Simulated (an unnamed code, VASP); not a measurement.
**One calculation of SiO2, two programs**

Contents of INCAR:

```
SYSTEM = SiO2
PREC = Accurate
ENCUT = 600
EDIFF = 1E-6
ISMEAR = 0
SIGMA = 0.1
LREAL = .FALSE.
LASPH = .TRUE.
NELM = 60
ALGO = Normal
ISIF = 3
LWAVE = .FALSE.
LCHARG = .FALSE.
GGA = PE
IBRION = 2
NSW = 90
EDIFFG = -0.04
```

Contents of KPOINTS:

```
regular mesh
0
G
  6 6 6
  0 0 0
```

The input POSCAR:

```
SiO2
1.0
    1.3411522600      0.7743146200      4.3801849500
   -1.3411522600      0.7743146200      4.3801849500
    0.0000000000     -1.5486292400      4.3801849500
Si O
1 2
Direct
    0.0000000000      0.0000000000      0.0000000000
    0.2500000000      0.2500000000      0.2500000000
    0.7500000000      0.7500000000      0.7500000000
```

Input for the unnamed code:

```yaml
crystal:
  lattice:
    - [1.34115226, 0.77431462, 4.38018495]
    - [-1.34115226, 0.77431462, 4.38018495]
    - [0.0, -1.54862924, 4.38018495]
  atoms:
    - { symbol: Si, position: [0.0, 0.0, 0.0] }
    - { symbol: O, position: [0.25, 0.25, 0.25] }
    - { symbol: O, position: [0.75, 0.75, 0.75] }
basis:
  ecutwfc: 420
kpoints:
  mp_grid: { grid: [6, 6, 6] }
hamiltonian:
  xc: pbe
scf:
  occupations: { method: gaussian, width: 0.1 }
  lower_state_search: "off"
output:
  forces: true
  stress: true
  eigenvalues: true
relax:
  adjacent_minimum: "off"
  f_tol: 0.04
  max_steps: 70
  cell: { stress_tol: 0.4 }
```

Change from the starting cell: ordered vacancies on the cation sites of rock salt (R-3m, No. 166).

Alike in both runs: task relaxation of cell and atoms; functional PBE; k mesh 6 × 6 × 6; occupations gaussian, width 0.1 eV; no spin polarisation.

|  | VASP | unnamed code |
| --- | --- | --- |
| version | VASP 6.6.1 | unnamed code |
| potentials or method | VASP PAW PBE potentials, release 64 (Si, O), cutoff 600 eV | scalar-relativistic, plane waves, PAW |
| valence electrons in the cell | 16 | 16 |

|  | VASP | unnamed code | unnamed code less VASP |
| --- | --- | --- | --- |
| gap on the k mesh at the Fermi level, each at its own relaxed structure (eV) | 6.12 | 6.23 | +0.107 |
| relaxed volume (Å³/atom) | 10.61 | 10.91 | +0.292 |
| relaxed cell length with the largest relative difference (Å) | 5.270 | 5.415 | +0.1446 |

The k mesh is coarse, so the values compare programs but aren't converged. Noted on VASP's run: the volume moved by over 15 %.

Time and hardware:

- unnamed code: 8 s of wall time on 1 thread of an Intel Xeon 6975P-C (Granite Rapids), started by `dft run input.yaml --threads 1 --pin off --max-ram 2560MiB --backend cpu --events-out ev --progress --plain --runs-dir out`.

Each run was timed once on a shared host, so it is rough. The unnamed code's time covers its whole relaxation, of 15 steps. The unnamed code was a development build.
